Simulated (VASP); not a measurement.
Runs of VASP 6.6.1 on CeO2. The structure is that of space group Fm-3m (No. 225), or close to it. The cells are those of the table. 

```tsv
task	level	cell	k mesh	cutoff (eV)	gap on the mesh (eV)	pressure (GPa)
single point	r2SCAN	a = 3.845 Å, angles 60.0°, 3 atoms	8 × 8 × 8	800	2.16	-0.1
single point	PBE	a = 3.824 Å, angles 60.0°, 3 atoms	6 × 6 × 6	600	(b)	5.8
electric field gradients	r2SCAN	a = 3.824 Å, angles 60.0°, 3 atoms	8 × 8 × 8	800	(a)	3.2
single point	PBE	a = 3.864 Å, angles 60.0°, 3 atoms	6 × 6 × 6	600	1.97	0.0
electric field gradients	r2SCAN	a = 3.845 Å, angles 60.0°, 3 atoms	8 × 8 × 8	800	2.16	-0.1
single point	PBE	a = 3.873 Å, angles 60.0°, 3 atoms	6 × 6 × 6	600	1.95	-1.1
```

Alike in all rows: potentials or basis VASP PAW PBE potentials, release 64 (Ce, O); no spin polarisation; smearing gaussian 0.05 eV.

Task: Estimate the missing entries.

Result: (a) 2.22; (b) 2.07.

Caveats: spin-orbit coupling is left out, which moves the levels of the heavy elements; the PAW data sets were made with another functional, which shifts forces and pressure a little (at least some runs); the cell stands under pressure (at least some runs).

A k mesh can miss the band edges, and the runs leave out spin-orbit coupling on Ce.

Cost: 6 timed runs behind this (inputs of 3 atoms) took 24 s to 4.3 min of wall time each (median 87 s), on one MPI rank of Intel Xeon (Emerald Rapids) or Intel Xeon 8481C. Among them: PBE single point (3 runs), 24 to 33 s each; r2SCAN single point, 2.3 min. The times give a sense of scale, and aren't a controlled comparison. The hosts were shared, so the times are rough.
